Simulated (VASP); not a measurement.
Input of a VASP 6.6.1 run:

File INCAR:

```
  ALGO = Normal
  EDIFF = 1E-8
  ENCUT = 600
  GGA = PE
  IBRION = 6
  ISIF = 3
  ISMEAR = -1
  LASPH = T
  LCHARG = F
  LREAL = F
  LWAVE = F
  NELM = 60
  NFREE = 2
  NSW = 1
  POTIM = 0.015
  PREC = Accurate
  SIGMA = 0.05
```

KPOINTS

```
k-points
0
Gamma
  7 7 5
```

POSCAR

```
Ti
1.0
    2.9500000000      0.0000000000      0.0000000000
   -1.4750000000      2.5547749412      0.0000000000
    0.0000000000      0.0000000000      4.6800000000
Ti
2
Direct
    0.6666666667      0.3333333333      0.7500000000
    0.3333333333      0.6666666667      0.2500000000
```

Potentials or basis: VASP PAW PBE potentials, release 64 (Ti_sv).

Command:

```sh
$ cat potpaw_PBE.64/Ti_sv/POTCAR > POTCAR
$ mpirun -np 1 vasp_std > vasp.out
```

Problem. Predict the Voigt bulk modulus.

Solution. 106 GPa.

Problem. What does it give for the highest phonon frequency at Γ?

Solution. 151 cm⁻¹.

Clamped-ion elastic tensor (GPa):
```
182  58  72   0   0   0
 58 182  72   0   0   0
 72  72 185   0   0   0
  0   0   0  38   0   0
  0   0   0   0  38   0
  0   0   0   0   0  62
```

On the elastic constants: the pressures along x, y and z are −1.7, −1.7 and −1.1 GPa, from the first "in kB" line of OUTCAR. VASP's IBRION = 6 tables leave the pressure out of the nine constants of the upper-left block (C11, C12, …, C33). This is a convention, and it matters only for a stressed cell: the moduli and the test of stability need the slopes of stress against strain, which include it. So each of those nine had the mean of the pressures along its two axes added, and the others, such as C44, are unchanged. For a stress that isn't hydrostatic this is approximate, and the constants may still be off by about 0.51 GPa. That makes C11 156 GPa in place of 158, and the Voigt bulk modulus 106 GPa in place of 108.

Caveat: the cell is under stress, which shifts elastic constants.

Timing: the PBE elastic-constant run behind this (2 atoms in its input) took 7.6 min of wall time on one MPI rank of Intel Xeon 6975P-C. The host was shared with other jobs.
